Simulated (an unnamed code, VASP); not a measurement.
**KMgF3 in VASP and in the unnamed code**

```
K Mg F
1.0
     3.98364    0.00000    0.00000
     0.00000    3.98364    0.00000
     0.00000    0.00000    3.98364
K Mg F
1 1 3
Direct
  0.50000 0.50000 0.50000
  0.00000 0.00000 0.00000
  0.50000 0.00000 0.00000
  0.00000 0.50000 0.00000
  0.00000 0.00000 0.50000
```

Alike in both runs: functional r2SCAN; k mesh 6 × 6 × 6; no spin polarisation.

The unnamed code relaxed the structure, and its values are those at the end. VASP's run is a single point on that final structure, the one shown.

```csv
,VASP,unnamed code
version,VASP 6.6.1,unnamed code
potentials or method,"VASP PAW PBE potentials, release 64 (K_sv, Mg, F), cutoff 520 eV","plane waves, PAW"
occupations,"gaussian, width 0.01 eV",fixed
valence electrons in the cell,32,40
```

```csv
,VASP,unnamed code,unnamed code less VASP
pressure (GPa),-0.8,0.0,+0.78
```

VASP's potentials were made for PBE, not for r2SCAN. VASP's potentials hold 32 valence electrons a cell and the unnamed code's 40, so a difference there can come from the potentials and not from the codes.
